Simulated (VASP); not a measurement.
Wanted: the native input for a VASP 6.6.1 run.

* Task: single point
* Functional: PBE
* Potentials or basis: VASP PAW PBE potentials, release 64 (Al, N)
* Cutoff: 600 eV
* k mesh: 9 × 9 × 6
* Occupations: gaussian, width 0.02 eV
* Spin: no spin polarisation
* Dipole correction: no
* Further INCAR settings: ALGO = Normal; EDIFF = 1e-06; NBANDS = 16

The structure of AlN lies in POSCAR:

```
AlN
1.0
    3.1100000000      0.0000000000      0.0000000000
   -1.5550000000      2.6933390000      0.0000000000
    0.0000000000      0.0000000000      4.9800000000
Al N
2 2
Direct
    0.3333333000      0.6666667000      0.0000000000
    0.6666667000      0.3333333000      0.5000000000
    0.3333333000      0.6666667000      0.3770000000
    0.6666667000      0.3333333000      0.8770000000
```

One way to write it, as run:

INCAR

```
SYSTEM = AlN
ALGO     = Normal         ! electronic algorithm
EDIFF    = 1E-6           ! SCF threshold, eV
ENCUT    = 600            ! plane-wave cutoff, eV
GGA      = PE             ! functional
GGA_COMPAT= .False.      
ISIF     = 2              ! what is computed and relaxed
ISMEAR   = 0              ! smearing method
LASPH    = .True.         ! aspherical terms in the spheres
LCHARG   = .True.         ! write CHGCAR
LELF     = .True.         ! ELF
LREAL    = .False.        ! projectors in reciprocal space
LVHAR    = .True.       
LWAVE    = .False.        ! write WAVECAR
NBANDS   = 16             ! bands
NELM     = 120            ! most SCF steps
PREC     = Accurate       ! precision mode
SIGMA    = 0.02           ! smearing width, eV
```

KPOINTS

```
k-points
0
Gamma
  9 9 6
  0 0 0
```

Potentials or basis: VASP PAW PBE potentials, release 64 (Al, N).

The run is started by

```sh
$ cat potpaw_PBE.64/Al/POTCAR potpaw_PBE.64/N/POTCAR > POTCAR
$ mpirun -np 1 vasp_std > vasp.out
```

It gave:

The pressure is 3.9 GPa. The largest force is 0.329 eV/Å and the band gap on the k mesh is 4.29 eV.

Caveat: the cell stands under pressure.

Wall time 39 s on 1 thread of AMD EPYC (Zen 3), on a shared host, peak memory 0.16 GiB.
